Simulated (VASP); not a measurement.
# Bi2Se3: single point with PBEsol

Crystal: Bi2Se3.

```
Bi Se
1.0
     2.23722    1.29166    8.78170
    -2.23722    1.29166    8.78170
     0.00000   -2.58332    8.78170
Bi Se
2 3
Direct
  0.40080 0.40080 0.40080
  0.59920 0.59920 0.59920
  0.00000 0.00000 0.00000
  0.21170 0.21170 0.21170
  0.78830 0.78830 0.78830
```

This cell differs from its parent crystal: strain +0.080 along x and y, -0.080 along z.

| Property | Result |
| --- | --- |
| Program | VASP 6.6.1 |
| Task | single point |
| Functional | PBEsol |
| Potentials or basis | VASP PAW PBE potentials, release 64 (Bi_d, Se) |
| Cutoff | 520 eV |
| k mesh | 12 × 12 × 12 |
| Occupations | gaussian, width 0.03 eV |
| Spin | no spin polarisation |
| Dipole correction | no |
| Further INCAR settings | ALGO = Normal; EDIFF = 1e-06; NBANDS = 32 |

| Item | Value |
| --- | --- |
| Pressure | -4.5 GPa |
| Largest force | 0.147 eV/Å |
| Band gap on the k mesh | zero (bands 24 and 25 overlap by 0.03 eV) |

Forces on the atoms (eV/Å):
```
Bi   0.000  0.000  0.145
Bi   0.000  0.000 -0.145
Se   0.000  0.000  0.000
Se   0.000  0.000  0.147
Se   0.000  0.000 -0.147
```

Stress tensor (GPa, compression positive):
```
-6.25  0.00  0.00
 0.00 -6.25  0.00
 0.00  0.00 -1.04
```

Levels at points of the mesh, in eV from the Fermi level:
```
           k point  band 21  band 22  band 23  band 24  band 25  band 26  band 27  band 28
(0.00, 0.00, 0.00)    -1.45    -1.23    -1.23    -0.25    -0.05     1.01     1.01     1.85
(0.50, 0.00, 0.00)    -2.33    -1.41    -0.87    -0.26     0.80     2.06     2.97     3.67
(0.50, 0.50, 0.00)    -1.69    -1.48    -1.45    -0.10     1.58     2.62     2.82     2.94
(0.50, 0.50, 0.50)    -1.52    -1.52    -1.41    -0.41     0.32     1.49     1.49     1.51
```

Run time: 55 min on 1 thread of Intel Xeon 8259CL, on a shared host, peak memory 1.2 GiB.

Caveat: the cell differs from its parent crystal (strain +0.080 along x and y, -0.080 along z); the stress differs along the axes, from -6 to -1 GPa; the PAW data sets were made with another functional, which shifts forces and pressure a little; spin-orbit coupling is left out, which moves the levels of the heavy elements.
